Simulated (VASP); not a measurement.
# ZnO (P6_3mc) in VASP: a series of runs

The runs below take ZnO through single point, with PBE.

All numbers are computed with VASP 6.6.1; they aren't measurements. Logs are shortened: lines on timing, memory, paths and dates and some standing lists are left out, and cuts for length are marked.

### 1 The cell of the first run

The structure is hexagonal, space group P6_3mc (No. 186). The conventional cell has a = 3.005 Å, b = 3.005 Å, c = 6.305 Å, α = 90.00°, β = 90.00°, γ = 120.00°. Within 2.5 Å of Zn (site symmetry 3m) lie 4 O at 1.89 to 2.39 Å. Within 2.5 Å of O (site symmetry 3m) lie 4 Zn at 1.89 to 2.39 Å.

### 2 Single point, PBE

INCAR reads:

```
PREC     = Accurate       # precision mode
ENCUT    = 1340           # plane-wave cutoff, eV
EDIFF    = 1E-6           # SCF threshold, eV
ISMEAR   = 0              # smearing method
SIGMA    = 0.05           # smearing width, eV
LREAL    = F              # projectors in reciprocal space
LASPH    = T              # aspherical terms in the spheres
NELM     = 120            # most SCF steps
ALGO     = Normal         # electronic algorithm
ISIF     = 2              # what is computed and relaxed
LWAVE    = F              # write WAVECAR
LCHARG   = F              # write CHGCAR
GGA      = PE             # functional
NBANDS   = 26             # bands
GGA_COMPAT= F
```

KPOINTS reads:

```
regular mesh
0
Gamma
  12 12 6
```

POSCAR reads:

```
ZnO
1.0
    3.0048531289      0.0000000000      0.0000000000
   -1.5024265644      2.6022791443      0.0000000000
    0.0000000000      0.0000000000      6.3048510930
Zn O
2 2
Direct
    0.3333333333      0.6666666667      0.0015026883
    0.6666666667      0.3333333333      0.5015026883
    0.3333333333      0.6666666667      0.3805973117
    0.6666666667      0.3333333333      0.8805973117
```

Potentials or basis: VASP PAW PBE potentials, release 64 (Zn, O_h).

On the command line:

```sh
> cat potpaw_PBE.64/Zn/POTCAR potpaw_PBE.64/O_h/POTCAR > POTCAR
> mpirun -np 1 vasp_std > vasp.out
```

OUTCAR:

```text
PREC = Accurate
   ENCUT = 1340
   EDIFF = 1E-6
   ISMEAR = 0
   LREAL = F
   LASPH = T
   NELM = 120
   ISIF = 2
   GGA = PE

 ion  position               nearest neighbor table
   1  0.333  0.667  0.002-   4 1.89   4 1.89   4 1.89
   2  0.667  0.333  0.502-   3 1.89   3 1.89   3 1.89
   3  0.333  0.667  0.381-   2 1.89   2 1.89   2 1.89
   4  0.667  0.333  0.881-   1 1.89   1 1.89   1 1.89

  LATTYP: Found a hexagonal cell.
 ALAT       =     3.0048531289
 C/A-ratio  =     2.0982227159

  Lattice vectors:

 A1 = (   3.0048531289,   0.0000000000,   0.0000000000)
 A2 = (  -1.5024265644,   2.6022791443,   0.0000000000)
 A3 = (   0.0000000000,   0.0000000000,   6.3048510930)

Analysis of symmetry for initial positions (statically):
=====================================================================
 Subroutine PRICEL returns:
 Original cell was already a primitive cell.

 Routine SETGRP: Setting up the symmetry group for a
 hexagonal supercell.

 Subroutine GETGRP returns: Found 12 space group operations
 (whereof  6 operations were pure point group operations)
 out of a pool of 24 trial point group operations.

The static configuration has the point symmetry C_3v.
 The point group associated with its full space group is C_6v.

Analysis of symmetry for dynamics (positions and initial velocities):
=====================================================================
 Subroutine PRICEL returns:
 Original cell was already a primitive cell.

 Routine SETGRP: Setting up the symmetry group for a
 hexagonal supercell.

 Subroutine GETGRP returns: Found 12 space group operations
 (whereof  6 operations were pure point group operations)
 out of a pool of 24 trial point group operations.

The dynamic configuration has the point symmetry C_3v.
 The point group associated with its full space group is C_6v.

 Subroutine INISYM returns: Found 12 space group operations
 (whereof  6 operations are pure point group operations),
 and found     1 'primitive' translations

----------------------------------------------------------------------------------------

                                     Primitive cell

  volume of cell :      49.3006

  direct lattice vectors                    reciprocal lattice vectors
     3.004853129  0.000000000  0.000000000     0.332794968  0.192139264  0.000000000
[... 89 lines left out ...]
   NELM   =    120;   NELMIN=  2; NELMDL= -5     # of ELM steps
   EDIFF  = 0.1E-05   stopping-criterion for ELM
   LREAL  =      F    real-space projection
   EDIFFG = 0.1E-04   stopping-criterion for IOM
   NSW    =      0    number of steps for IOM
   IBRION =     -1    ionic relax: 0-MD 1-quasi-New 2-CG
   NFREE  =      0    steps in history (QN), initial steepest desc. (CG)
   ISIF   =      2    stress and relaxation
   ISYM   =      2    0-nonsym 1-usesym 2-fastsym
   POTIM  = 0.5000    time-step for ionic-motion
   TEBEG  =    0.0;   TEEND  =   0.0 temperature during run
   PSTRESS=    0.0 pullay stress
   NELECT =      36.0000    total number of electrons
   NUPDOWN=      -1.0000    fix difference up-down
   EMIN   =  10.00;   EMAX   =-10.00  energy-range for DOS
   EFERMI =   0.00;   METHOD = LEGACY
   ISMEAR =     0;   SIGMA  =   0.05  broadening in eV -4-tet -1-fermi 0-gaus
   EFERMI_NEDOS =   21; number of points for ismear=-14 and -15
   IALGO  =     38    algorithm
   IMIX   =      4    mixing-type and parameters
     AMIX     =   0.40;   BMIX     =  1.00
     AMIX_MAG =   1.60;   BMIX_MAG =  1.00
  volume/ion in A,a.u.               =      12.33        83.17
  Fermi-wavevector in a.u.,A,eV,Ry     =   1.474207  2.785846 29.569338  2.173285
  Thomas-Fermi vector in A             =   2.589006
   LORBIT       =      0    0 simple, 1 ext, 2 COOP (PROOUT), +10 PAW based schemes
   GGA     = PE    functional components
   LHFCALC =     F    Hartree Fock is set to
   AEXX    =    0.0000 exact exchange contribution
   IVDW    =     0    specifies the selected vdW correction
   LEPSILON=     F    determine dielectric tensor
   LRPA    =     F    only Hartree local field effects (RPA)
 non-spin polarized calculation
 Gauss-broadening in eV      SIGMA  =   0.05
  energy-cutoff  :     1340.00
  volume of cell :       49.30
 maximum number of plane-waves:      5528
 NGX is ok and might be reduce to    36

 number of electron      36.0000002 magnetization

 Free energy of the ion-electron system (eV)
  ---------------------------------------------------
  ext. energy  EPLUGINS =         0.00000000
  ---------------------------------------------------
  free energy    TOTEN  =       -16.66129694 eV

  energy without entropy =      -16.66116530  energy(sigma->0) =      -16.66123112

 E-fermi :   1.5812     XC(G=0): -10.7057

 val. band max:        1.5561194980   @ k =   0.0000   0.0000   0.0000
 cond. band min:       2.0860698399   @ k =   0.0000   0.0000   0.1667
 fundamental gap:      0.5299503419
 Fermi energy:         1.5812039439

 k-point     1 :       0.0000    0.0000    0.0000
  band No.  band energies     occupation
      1     -16.8153      2.00000
      2     -16.4972      2.00000
      3      -4.8320      2.00000
      4      -4.5968      2.00000
      5      -4.5968      2.00000
      6      -4.5679      2.00000
[... 685 lines left out ...]
     25      15.2763      0.00000
     26      15.7493      0.00000

 [... further k-points ...]

------------------------ aborting loop because EDIFF is reached ----------------------------------------

  FORCE on cell =-STRESS in cart. coord.  units (eV):
  Direction    XX          YY          ZZ          XY          YZ          ZX
  --------------------------------------------------------------------------------------
  -------------------------------------------------------------------------------------
  Total        7.7190557      7.7190557     -4.9326225      0.0000000     -0.0000000      0.0000000
  in kB      250.8550186    250.8550186   -160.3010994      0.0000000     -0.0000000      0.0000000
  external PRESSURE =     113.8029793 kB  Pullay stress =       0.0000000 kB

 VOLUME and BASIS-vectors are now :
 -----------------------------------------------------------------------------
  energy-cutoff  :     1340.00
  volume of cell :       49.30
      direct lattice vectors                 reciprocal lattice vectors
     3.004853129  0.000000000  0.000000000     0.332794968  0.192139264  0.000000000
    -1.502426564  2.602279144  0.000000000     0.000000000  0.384278528  0.000000000
     0.000000000  0.000000000  6.304851093     0.000000000  0.000000000  0.158608028

 POSITION                                       TOTAL-FORCE (eV/Angst)
 -----------------------------------------------------------------------------------
     -0.00000      1.73485      0.00947         0.000000     -0.000000      0.783145
      1.50243      0.86743      3.16190        -0.000000      0.000000      0.783145
     -0.00000      1.73485      2.39961         0.000000      0.000000     -0.783145
      1.50243      0.86743      5.55203        -0.000000      0.000000     -0.783145
 -----------------------------------------------------------------------------------
    total drift:                               -0.000000     -0.000000      0.001461

  FREE ENERGIE OF THE ION-ELECTRON SYSTEM (eV)
  ---------------------------------------------------
  free  energy   TOTEN  =       -16.6612969379 eV

  energy  without entropy=      -16.6611653048  energy(sigma->0) =      -16.66123112
```

stdout:

```text
POSCAR found type information on POSCAR ZnO
 POSCAR found :  2 types and       4 ions
 scaLAPACK will be used
 LDA part: xc-table for (Slater+PW92), standard interpolation
 POSCAR, INCAR and KPOINTS ok, starting setup
 FFT: planning ... GRIDC
 FFT: planning ... GRID_SOFT
 FFT: planning ... GRID
 WAVECAR not read
 entering main loop
```

It took 4.5 min on 1 thread of Intel Xeon Platinum 8559C (Emerald Rapids), shared host; peak memory 0.54 GiB.

Results:

| Property | Result |
| --- | --- |
| Free energy | -16.6613 eV |
| Pressure | 11.4 GPa |
| Largest force | 0.783 eV/Å |
| Band gap on the k mesh | zero (filled and empty bands touch) |

Forces on the atoms (eV/Å):
```
Zn   0.000  0.000  0.783
Zn   0.000  0.000  0.783
O    0.000  0.000 -0.783
O    0.000  0.000 -0.783
```

Levels at points of the mesh, in eV from the Fermi level:
| k point | band 15 | band 16 | band 17 | band 18 | band 19 | band 20 | band 21 | band 22 |
| --- | --- | --- | --- | --- | --- | --- | --- | --- |
| (0.00, 0.00, 0.00) | -0.31 | -0.31 | -0.06 | -0.03 | -0.03 | 4.69 | 6.52 | 10.30 |
| (0.50, 0.00, 0.00) | -2.77 | -1.82 | -1.64 | -1.09 | 5.02 | 6.00 | 6.19 | 7.59 |
| (0.00, 0.00, 0.50) | -0.17 | -0.17 | -0.17 | -0.17 | 2.45 | 2.45 | 8.46 | 8.46 |
| (0.50, 0.00, 0.50) | -2.12 | -2.12 | -1.37 | -1.37 | 4.75 | 4.75 | 7.62 | 7.62 |

Caveat: the stress differs along the axes, from -16 to 25 GPa; semilocal functionals underestimate gaps, and a narrow one can read as zero.

### 3 Single point, PBE

INCAR reads:

```
ALGO = Normal ; EDIFF = 1E-6
ENCUT = 1340 ; GGA = PE
GGA_COMPAT = F ; ISIF = 2
ISMEAR = 0 ; LASPH = T
LCHARG = F ; LREAL = F
LWAVE = F ; NBANDS = 26
NELM = 120 ; PREC = Accurate
SIGMA = 0.05
```

KPOINTS reads:

```
k-points
0
Gamma
  12 12 6
```

POSCAR reads:

```
ZnO
1.0
    3.4620345017      0.0000000000      0.0000000000
   -1.7310172508      2.9982098273      0.0000000000
    0.0000000000      0.0000000000      4.7496165535
Zn O
2 2
Direct
    0.3333333333      0.6666666667      0.0015026883
    0.6666666667      0.3333333333      0.5015026883
    0.3333333333      0.6666666667      0.3805973117
    0.6666666667      0.3333333333      0.8805973117
```

Potentials or basis: VASP PAW PBE potentials, release 64 (Zn, O_h).

On the command line:

```sh
> cat potpaw_PBE.64/Zn/POTCAR potpaw_PBE.64/O_h/POTCAR > POTCAR
> mpirun -np 1 vasp_std > vasp.out
```

Wall time 7.5 min (1 thread of AMD EPYC 7R43 (Zen 3), shared host); peak memory 0.5 GiB.

Results (log left out):

| Item | Value |
| --- | --- |
| Free energy | -17.2434 eV |
| Pressure | 6.4 GPa |
| Largest force | 2.347 eV/Å |
| Band gap on the k mesh | 0.74 eV |

Forces in eV/Å, atoms in the order of the input:
```
Zn   0.000  0.000 -2.347
Zn   0.000  0.000 -2.347
O    0.000  0.000  2.347
O    0.000  0.000  2.347
```

Stress tensor (GPa, compression positive):
```
-7.05  0.00  0.00
 0.00 -7.05  0.00
 0.00  0.00 33.21
```

Levels at points of the mesh, in eV from the valence-band top:
| k point | band 14 | band 15 | band 16 | band 17 | band 18 | band 19 | band 20 | band 21 | band 22 | band 23 |
| --- | --- | --- | --- | --- | --- | --- | --- | --- | --- | --- |
| (0.00, 0.00, 0.00) | -1.30 | -1.30 | -0.12 | -0.12 | 0.00 | 0.74 | 4.66 | 9.62 | 11.44 | 11.44 |
| (0.50, 0.00, 0.00) | -3.09 | -2.68 | -2.67 | -1.15 | -0.64 | 5.32 | 6.47 | 7.36 | 8.59 | 12.00 |
| (0.00, 0.00, 0.50) | -1.91 | -0.67 | -0.67 | -0.67 | -0.67 | 3.59 | 3.59 | 11.33 | 11.33 | 11.66 |
| (0.50, 0.00, 0.50) | -3.50 | -1.54 | -1.54 | -0.81 | -0.81 | 5.77 | 5.77 | 7.88 | 7.88 | 11.96 |

Caveat: the stress differs along the axes, from -7 to 33 GPa; semilocal functionals underestimate gaps, and a narrow one can read as zero; forces of over 1 eV/Å act on the atoms, so gaps and moduli don't describe the material at rest.

The gap in the log of VASP goes by the Fermi energy; the results here count the filled bands.